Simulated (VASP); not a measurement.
# InF (zincblende type) (F-43m) in VASP: notebook

The runs below take InF (zincblende type) through single point, relaxation of cell and atoms, with PBEsol.

All numbers are computed with VASP 6.6.1; they aren't measurements. Logs are shortened: lines on timing, memory, paths and dates and some standing lists are left out, and cuts for length are marked.

### Step 1. The cell of the first run

The structure is cubic, space group F-43m (No. 216). The conventional cell has a = 5.841 Å, b = 5.841 Å, c = 5.841 Å, α = 90.00°, β = 90.00°, γ = 90.00°. In (site symmetry -43m) has 4 F at 2.53 Å within 3.3 Å. Within 3.3 Å of F (site symmetry -43m) lie 4 In at 2.53 Å.

### Step 2. Single point, PBEsol

The input, INCAR:

```
SYSTEM = InF
  ALGO = Normal
  EDIFF = 1E-7
  ENCUT = 520
  GGA = PS
  ISIF = 2
  ISMEAR = -1
  LASPH = .True.
  LCHARG = .True.
  LELF = .True.
  LREAL = .False.
  LVHAR = .True.
  LWAVE = .False.
  NBANDS = 17
  NELM = 100
  PREC = Accurate
  SIGMA = 0.08
```

The input, KPOINTS:

```
k-points
0
Gamma
  14 14 14
  0 0 0
```

The input, POSCAR:

```
InF
1.0
    0.0000000000      2.9204503090      2.9204503090
    2.9204503090      0.0000000000      2.9204503090
    2.9204503090      2.9204503090      0.0000000000
In F
1 1
Direct
    0.0000000000      0.0000000000      0.0000000000
    0.2500000000      0.2500000000      0.2500000000
```

Potentials or basis: VASP PAW PBE potentials, release 64 (In_d, F).

Command:

```
> cat potpaw_PBE.64/In_d/POTCAR potpaw_PBE.64/F/POTCAR > POTCAR
> mpirun -np 1 vasp_std > vasp.out
```

OUTCAR:

```text
SYSTEM = InF
   EDIFF = 1E-7
   ENCUT = 520
   GGA = PS
   ISIF = 2
   ISMEAR = -1
   LASPH = .True.
   LREAL = .False.
   NELM = 100
   PREC = Accurate

 ion  position               nearest neighbor table
   1  0.000  0.000  0.000-   2 2.53   2 2.53   2 2.53   2 2.53
   2  0.250  0.250  0.250-   1 2.53   1 2.53   1 2.53   1 2.53

  LATTYP: Found a face centered cubic cell.
 ALAT       =     5.8409006180

  Lattice vectors:

 A1 = (   0.0000000000,   2.9204503090,   2.9204503090)
 A2 = (   2.9204503090,   0.0000000000,   2.9204503090)
 A3 = (   2.9204503090,   2.9204503090,   0.0000000000)

Analysis of symmetry for initial positions (statically):
=====================================================================
 Subroutine PRICEL returns:
 Original cell was already a primitive cell.

 Routine SETGRP: Setting up the symmetry group for a
 face centered cubic supercell.

 Subroutine GETGRP returns: Found 24 space group operations
 (whereof 24 operations were pure point group operations)
 out of a pool of 48 trial point group operations.

The static configuration has the point symmetry T_d .

Analysis of symmetry for dynamics (positions and initial velocities):
=====================================================================
 Subroutine PRICEL returns:
 Original cell was already a primitive cell.

 Routine SETGRP: Setting up the symmetry group for a
 face centered cubic supercell.

 Subroutine GETGRP returns: Found 24 space group operations
 (whereof 24 operations were pure point group operations)
 out of a pool of 48 trial point group operations.

The dynamic configuration has the point symmetry T_d .

 Subroutine INISYM returns: Found 24 space group operations
 (whereof 24 operations are pure point group operations),
 and found     1 'primitive' translations

----------------------------------------------------------------------------------------

                                     Primitive cell

  volume of cell :      49.8172

  direct lattice vectors                    reciprocal lattice vectors
     0.000000000  2.920450309  2.920450309    -0.171206474  0.171206474  0.171206474
     2.920450309  0.000000000  2.920450309     0.171206474 -0.171206474  0.171206474
     2.920450309  2.920450309  0.000000000     0.171206474  0.171206474 -0.171206474

  length of vectors
     4.130140435  4.130140435  4.130140435     0.296538312  0.296538312  0.296538312

  position of ions in fractional coordinates (direct lattice)
     0.000000000  0.000000000  0.000000000
     0.250000000  0.250000000  0.250000000

  ion indices of the primitive-cell ions
   primitive index   ion index
                 1           1
                 2           2

----------------------------------------------------------------------------------------

 KPOINTS: k-points

Automatic generation of k-mesh.
 Grid dimensions read from file:
 generate k-points for:   14   14   14

 Generating k-lattice:

  Cartesian coordinates                     Fractional coordinates (reciprocal lattice)
    -0.012229034  0.012229034  0.012229034     0.071428571  0.000000000  0.000000000
     0.012229034 -0.012229034  0.012229034     0.000000000  0.071428571  0.000000000
     0.012229034  0.012229034 -0.012229034     0.000000000  0.000000000  0.071428571

  Length of vectors
     0.021181308  0.021181308  0.021181308

  Shift w.r.t. Gamma in fractional coordinates (k-lattice)
     0.000000000  0.000000000  0.000000000

 Subroutine IBZKPT returns following result:
 ===========================================

 Found    104 irreducible k-points:

 Following reciprocal coordinates:
            Coordinates               Weight
  0.000000  0.000000  0.000000      1.000000
  0.071429  0.000000  0.000000      8.000000
  0.142857  0.000000  0.000000      8.000000
  0.214286  0.000000  0.000000      8.000000
  0.285714  0.000000  0.000000      8.000000
  0.357143  0.000000  0.000000      8.000000
[... 16 lines left out ...]
  0.214286  0.142857  0.000000     24.000000
  0.285714  0.142857  0.000000     24.000000
 [... further k-points ...]
   k-points           NKPTS =    104   k-points in BZ     NKDIM =    104   number of bands    NBANDS=     17
   number of dos      NEDOS =    301   number of ions     NIONS =      2
   total plane-waves  NPLWV =  32768
   dimension x,y,z NGX =    32 NGY =   32 NGZ =   32
   dimension x,y,z NGXF=    64 NGYF=   64 NGZF=   64
   ions per type =               1   1
   NGX,Y,Z   is equivalent  to a cutoff of  12.88, 12.88, 12.88 a.u.
   NGXF,Y,Z  is equivalent  to a cutoff of  25.76, 25.76, 25.76 a.u.
 SYSTEM =  InF
   PREC   = accura    normal or accurate (medium, high low for compatibility)
   ISTART =      0    job   : 0-new  1-cont  2-samecut
   ICHARG =      2    charge: 1-file 2-atom 10-const
   ISPIN  =      1    spin polarized calculation?
   LNONCOLLINEAR =      F non collinear calculations
   LSORBIT =      F    spin-orbit coupling
   LASPH  =      T    aspherical Exc in radial PAW
   ENCUT  =  520.0 eV  38.22 Ry    6.18 a.u.   7.68  7.68  7.68*2*pi/ulx,y,z
   NELM   =    100;   NELMIN=  2; NELMDL= -5     # of ELM steps
   EDIFF  = 0.1E-06   stopping-criterion for ELM
   LREAL  =      F    real-space projection
   EDIFFG = 0.1E-05   stopping-criterion for IOM
   NSW    =      0    number of steps for IOM
   IBRION =     -1    ionic relax: 0-MD 1-quasi-New 2-CG
   NFREE  =      0    steps in history (QN), initial steepest desc. (CG)
   ISIF   =      2    stress and relaxation
   ISYM   =      2    0-nonsym 1-usesym 2-fastsym
   POTIM  = 0.5000    time-step for ionic-motion
   TEBEG  =    0.0;   TEEND  =   0.0 temperature during run
   PSTRESS=    0.0 pullay stress
   NELECT =      20.0000    total number of electrons
   NUPDOWN=      -1.0000    fix difference up-down
   EMIN   =  10.00;   EMAX   =-10.00  energy-range for DOS
   EFERMI =   0.00;   METHOD = LEGACY
   ISMEAR =    -1;   SIGMA  =   0.08  broadening in eV -4-tet -1-fermi 0-gaus
   EFERMI_NEDOS =   21; number of points for ismear=-14 and -15
   IALGO  =     38    algorithm
   IMIX   =      4    mixing-type and parameters
     AMIX     =   0.40;   BMIX     =  1.00
     AMIX_MAG =   1.60;   BMIX_MAG =  1.00
  volume/ion in A,a.u.               =      24.91       168.09
  Fermi-wavevector in a.u.,A,eV,Ry     =   1.207698  2.282218 19.844566  1.458534
  Thomas-Fermi vector in A             =   2.343328
   LORBIT       =      0    0 simple, 1 ext, 2 COOP (PROOUT), +10 PAW based schemes
   GGA     = PS    functional components
   LHFCALC =     F    Hartree Fock is set to
   AEXX    =    0.0000 exact exchange contribution
   IVDW    =     0    specifies the selected vdW correction
   LEPSILON=     F    determine dielectric tensor
   LRPA    =     F    only Hartree local field effects (RPA)
 non-spin polarized calculation
  energy-cutoff  :      520.00
  volume of cell :       49.82
 maximum number of plane-waves:      1363
   NGX = 15   NGY = 15   NGZ = 15

 number of electron      19.9999996 magnetization

 Free energy of the ion-electron system (eV)
  ---------------------------------------------------
  ext. energy  EPLUGINS =         0.00000000
  ---------------------------------------------------
  free energy    TOTEN  =        -7.77934715 eV

  energy without entropy =       -7.77934035  energy(sigma->0) =       -7.77934375

 E-fermi :   3.1538     XC(G=0):  -8.4771

 val. band max:        2.3447518514   @ k =   0.5000   0.5000   0.0000
 cond. band min:       3.7509587361   @ k =   0.5000   0.5000   0.0000
 fundamental gap:      1.4062068847
 Fermi energy:         3.1537593159

 k-point     1 :       0.0000    0.0000    0.0000
  band No.  band energies     occupation
      1     -20.0901      2.00000
      2     -11.1259      2.00000
      3     -11.1259      2.00000
      4     -11.1259      2.00000
      5     -11.0621      2.00000
      6     -11.0621      2.00000
[... 9 lines left out ...]
     16      14.4336      0.00000
     17      14.4336      0.00000

 k-point     2 :       0.0714    0.0000    0.0000
  band No.  band energies     occupation
      1     -20.0885      2.00000
      2     -11.1239      2.00000
      3     -11.1239      2.00000
      4     -11.1212      2.00000
      5     -11.0622      2.00000
      6     -11.0622      2.00000
[... 9 lines left out ...]
     16      14.3401      0.00000
     17      14.3401      0.00000

 k-point     3 :       0.1429    0.0000    0.0000
  band No.  band energies     occupation
      1     -20.0845      2.00000
      2     -11.1187      2.00000
      3     -11.1187      2.00000
      4     -11.1076      2.00000
      5     -11.0618      2.00000
      6     -11.0618      2.00000
[... 9 lines left out ...]
     16      14.1299      0.00000
     17      14.1617      0.00000

 k-point     4 :       0.2143    0.0000    0.0000
  band No.  band energies     occupation
      1     -20.0785      2.00000
      2     -11.1128      2.00000
      3     -11.1128      2.00000
      4     -11.0872      2.00000
      5     -11.0597      2.00000
      6     -11.0597      2.00000
[... 9 lines left out ...]
     16      13.9178      0.00000
     17      14.8548      0.00000

 k-point     5 :       0.2857    0.0000    0.0000
  band No.  band energies     occupation
      1     -20.0721      2.00000
      2     -11.1089      2.00000
      3     -11.1089      2.00000
      4     -11.0634      2.00000
      5     -11.0546      2.00000
      6     -11.0546      2.00000
[... 9 lines left out ...]
     16      13.7649      0.00000
     17      15.2322      0.00000

 k-point     6 :       0.3571    0.0000    0.0000
  band No.  band energies     occupation
      1     -20.0665      2.00000
      2     -11.1077      2.00000
      3     -11.1077      2.00000
      4     -11.0477      2.00000
      5     -11.0477      2.00000
      6     -11.0410      2.00000
[... 9 lines left out ...]
     16      13.6782      0.00000
     17      15.1433      0.00000
[... 281 lines left out ...]
 k-point    21 :      -0.0714    0.0714    0.0000
  band No.  band energies     occupation
      1     -20.0861      2.00000
      2     -11.1217      2.00000
      3     -11.1189      2.00000
      4     -11.1144      2.00000
      5     -11.0636      2.00000
      6     -11.0607      2.00000
[... 9 lines left out ...]
     16      13.9361      0.00000
     17      14.9670      0.00000

 k-point    22 :       0.1429    0.1429    0.0000
  band No.  band energies     occupation
      1     -20.0825      2.00000
      2     -11.1112      2.00000
      3     -11.1107      2.00000
      4     -11.1107      2.00000
      5     -11.0677      2.00000
      6     -11.0575      2.00000
[... 9 lines left out ...]
     16      15.3753      0.00000
     17      15.3753      0.00000

 k-point    23 :       0.2143    0.1429    0.0000
  band No.  band energies     occupation
      1     -20.0782      2.00000
      2     -11.1081      2.00000
      3     -11.1034      2.00000
      4     -11.0956      2.00000
      5     -11.0689      2.00000
      6     -11.0548      2.00000
[... 9 lines left out ...]
     16      15.4930      0.00000
     17      15.5112      0.00000

 k-point    24 :       0.2857    0.1429    0.0000
  band No.  band energies     occupation
      1     -20.0727      2.00000
      2     -11.1050      2.00000
      3     -11.0976      2.00000
      4     -11.0791      2.00000
      5     -11.0627      2.00000
      6     -11.0505      2.00000
[... 9 lines left out ...]
     16      15.2610      0.00000
     17      15.5078      0.00000

 [... further k-points ...]
[... 5 lines left out ...]
  --------------------------------------------------------------------------------------
  -------------------------------------------------------------------------------------
  Total       -0.0301009     -0.0301009     -0.0301009      0.0000000      0.0000000      0.0000000
  in kB       -0.9680784     -0.9680784     -0.9680784      0.0000000      0.0000000      0.0000000
  external PRESSURE =      -0.9680784 kB  Pullay stress =       0.0000000 kB

 VOLUME and BASIS-vectors are now :
 -----------------------------------------------------------------------------
  energy-cutoff  :      520.00
  volume of cell :       49.82
      direct lattice vectors                 reciprocal lattice vectors
     0.000000000  2.920450309  2.920450309    -0.171206474  0.171206474  0.171206474
     2.920450309  0.000000000  2.920450309     0.171206474 -0.171206474  0.171206474
     2.920450309  2.920450309  0.000000000     0.171206474  0.171206474 -0.171206474

 POSITION                                       TOTAL-FORCE (eV/Angst)
 -----------------------------------------------------------------------------------
      0.00000      0.00000      0.00000        -0.000000     -0.000000     -0.000000
      1.46023      1.46023      1.46023         0.000000      0.000000      0.000000
 -----------------------------------------------------------------------------------
    total drift:                               -0.000000     -0.000000      0.000000

  FREE ENERGIE OF THE ION-ELECTRON SYSTEM (eV)
  ---------------------------------------------------
  free  energy   TOTEN  =        -7.7793471487 eV

  energy  without entropy=       -7.7793403518  energy(sigma->0) =       -7.77934375
```

Run time: 99 s. Hardware: 1 thread of AMD EPYC 7R13 (Zen 3), shared host; peak memory 0.2 GiB.

Results:

| Property | Result |
| --- | --- |
| Free energy | -7.7793 eV |
| Pressure | -0.1 GPa |
| Band gap on the k mesh | 1.41 eV |

Caveat: the PAW data sets were made with another functional, which shifts forces and pressure a little; spin-orbit coupling is left out, which moves the levels of the heavy elements. A k mesh can miss the band edges.

### Step 3. Single point, PBEsol

The input, INCAR:

```
  PREC = Accurate
  ENCUT = 520
  EDIFF = 1E-7
  ISMEAR = -1
  SIGMA = 0.08
  LREAL = False
  LASPH = True
  NELM = 60
  ALGO = Normal
  ISIF = 2
  LWAVE = False
  LCHARG = True
  GGA = PS
  LELF = True
  LVHAR = True
  NBANDS = 17
```

The input, KPOINTS:

```
regular mesh
0
Gamma
  14 14 14
```

POSCAR is that of step 2.

Potentials or basis: VASP PAW PBE potentials, release 64 (In_d, F).

Command:

```
> cat potpaw_PBE.64/In_d/POTCAR potpaw_PBE.64/F/POTCAR > POTCAR
> mpirun -np 1 vasp_std > vasp.out
```

OUTCAR:

```text
PREC = Accurate
   ENCUT = 520
   EDIFF = 1E-7
   ISMEAR = -1
   LREAL = False
   LASPH = True
   NELM = 60
   ISIF = 2
   GGA = PS

 ion  position               nearest neighbor table
   1  0.000  0.000  0.000-   2 2.53   2 2.53   2 2.53   2 2.53
   2  0.250  0.250  0.250-   1 2.53   1 2.53   1 2.53   1 2.53

  LATTYP: Found a face centered cubic cell.
 ALAT       =     5.8409006180

  Lattice vectors:

 A1 = (   0.0000000000,   2.9204503090,   2.9204503090)
 A2 = (   2.9204503090,   0.0000000000,   2.9204503090)
 A3 = (   2.9204503090,   2.9204503090,   0.0000000000)
[... 646 lines left out ...]
      4     -11.0791      2.00000
      5     -11.0627      2.00000
      6     -11.0505      2.00000
[... 9 lines left out ...]
     16      15.2610      0.00000
     17      15.5078      0.00000

 [... further k-points ...]
[... 5 lines left out ...]
  --------------------------------------------------------------------------------------
  -------------------------------------------------------------------------------------
  Total       -0.0301009     -0.0301009     -0.0301009      0.0000000      0.0000000      0.0000000
  in kB       -0.9680781     -0.9680781     -0.9680781      0.0000000      0.0000000      0.0000000
  external PRESSURE =      -0.9680781 kB  Pullay stress =       0.0000000 kB

 VOLUME and BASIS-vectors are now :
 -----------------------------------------------------------------------------
  energy-cutoff  :      520.00
  volume of cell :       49.82
      direct lattice vectors                 reciprocal lattice vectors
     0.000000000  2.920450309  2.920450309    -0.171206474  0.171206474  0.171206474
     2.920450309  0.000000000  2.920450309     0.171206474 -0.171206474  0.171206474
     2.920450309  2.920450309  0.000000000     0.171206474  0.171206474 -0.171206474

 POSITION                                       TOTAL-FORCE (eV/Angst)
 -----------------------------------------------------------------------------------
      0.00000      0.00000      0.00000        -0.000000     -0.000000     -0.000000
      1.46023      1.46023      1.46023         0.000000      0.000000      0.000000
 -----------------------------------------------------------------------------------
    total drift:                               -0.000000     -0.000000      0.000000

  FREE ENERGIE OF THE ION-ELECTRON SYSTEM (eV)
  ---------------------------------------------------
  free  energy   TOTEN  =        -7.7793471487 eV

  energy  without entropy=       -7.7793403517  energy(sigma->0) =       -7.77934375
```

Wall time 47 s (1 thread of Intel Xeon 8481C, shared host); peak memory 0.23 GiB.

Results:

- Free energy: -7.7793 eV
- Pressure: -0.1 GPa
- Band gap on the k mesh: 1.41 eV

Caveat: the PAW data sets were made with another functional, which shifts forces and pressure a little; spin-orbit coupling is left out, which moves the levels of the heavy elements. A k mesh can miss the band edges.

### Step 4. Single point, PBEsol (9.96 Å³/atom)

This run uses another cell than the first one, of 9.96 Å³/atom.

The input, INCAR:

```
ALGO = Normal ; EDIFF = 1E-7
ENCUT = 520 ; GGA = PS
ISIF = 2 ; ISMEAR = -1
LASPH = True ; LCHARG = False
LREAL = False ; LWAVE = False
NBANDS = 17 ; NELM = 60
PREC = Accurate ; SIGMA = 0.08
```

The input, KPOINTS:

```
k-points
0
Gamma
  14 14 14
```

The input, POSCAR:

```
InF
1.0
    0.0000000000      2.1518061857      2.1518061857
    2.1518061857      0.0000000000      2.1518061857
    2.1518061857      2.1518061857      0.0000000000
In F
1 1
Direct
    0.0000000000      0.0000000000      0.0000000000
    0.2500000000      0.2500000000      0.2500000000
```

Command:

```
> cat potpaw_PBE.64/In_d/POTCAR potpaw_PBE.64/F/POTCAR > POTCAR
> mpirun -np 1 vasp_std > vasp.out
```

Run time: 16 s. Hardware: 1 thread of Intel Xeon 8481C, shared host; peak memory 0.16 GiB.

Results (log left out):

```yaml
Free_energy: -0.1299 eV
Pressure: 202.1 GPa
Band_gap_on_the_k_mesh: zero (bands 10 and 11 overlap by 0.69 eV)
```

Levels at points of the mesh, in eV from the Fermi level:
```tsv
k point	band 8	band 9	band 10	band 11	band 12	band 13
(0.00, 0.00, 0.00)	-9.44	-9.44	-8.59	8.69	8.69	8.69
(0.50, 0.00, 0.00)	-10.49	-10.49	-2.04	-0.46	8.39	8.39
(0.50, 0.50, 0.00)	-12.21	-12.21	-1.69	2.52	5.20	7.92
```

Caveat: the cell stands under pressure; the PAW data sets were made with another functional, which shifts forces and pressure a little; spin-orbit coupling is left out, which moves the levels of the heavy elements.

(Part 1 of 2 ends here.)

The gap in the log of VASP goes by the Fermi energy; the results here count the filled bands.